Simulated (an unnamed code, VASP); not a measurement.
## One calculation of Ta3Mo, two programs

```xyz
16
Lattice="6.5572 0.0069 -0.0075 0.0061 6.5417 0.0117 -0.0067 0.0118 6.5404" Properties=species:S:1:pos:R:3 pbc="T T T"
Mo    6.5676    6.5417    0.0007
Mo    3.2858    3.2674   -0.0015
Mo    3.2856    6.5442    3.2746
Mo    3.2826    3.2734    3.2687
Ta    3.2761    0.0084    6.5330
Ta    0.0006    3.2758    6.5426
Ta    0.0009   -0.0009    3.2665
Ta    1.6738    1.6343    1.6349
Ta    4.8916    1.6390    1.6297
Ta    6.5611    3.2767    3.2650
Ta    1.6764    4.9020    1.6406
Ta    1.6694    1.6407    4.9012
Ta    4.8956    4.9060    1.6361
Ta    4.8887    1.6447    4.8968
Ta    1.6735    4.9077    4.9076
Ta    4.8913    4.9124    4.9025
```

Alike in both runs: functional PBE; k mesh 3 × 3 × 3; occupations gaussian, width 0.1 eV; no spin polarisation.

The unnamed code relaxed the structure, and its values are those at the end. VASP's run is a single point on that final structure, the one shown.

|  | VASP | unnamed code |
| --- | --- | --- |
| version | VASP 6.6.1 | unnamed code |
| potentials or method | VASP PAW PBE potentials, release 64 (Mo_sv, Ta_pv) | scalar-relativistic, plane waves, PAW |
| plane-wave cutoff (eV) | 520 | 420 |
| valence electrons in the cell | 188 | 212 |

|  | VASP | unnamed code | unnamed code less VASP |
| --- | --- | --- | --- |
| gap on the k mesh at the Fermi level (eV) | none | none | - |
| pressure (GPa) | 0.2 | 0.0 | -0.18 |

A gap of «none» marks a metal or a gap that the smearing closes. With one functional, cell and mesh, what is left measures potentials, basis and numerics. VASP's potentials hold 188 valence electrons a cell and the unnamed code's 212, so a difference there can come from the potentials and not from the codes.

Spin-orbit coupling is off throughout.

Run times:

- unnamed code: 67 s of wall time on 4 threads of an Intel Xeon Platinum 8375C (Ice Lake), started by `dft run input.yaml --threads 4 --pin off --max-ram 9216MiB --backend cpu --events-out ev --progress --plain --runs-dir out`.

Each time is that of a single run on a host shared with other jobs, which can slow it. The unnamed code's time covers its whole relaxation, of 5 steps. The unnamed code was a development build.
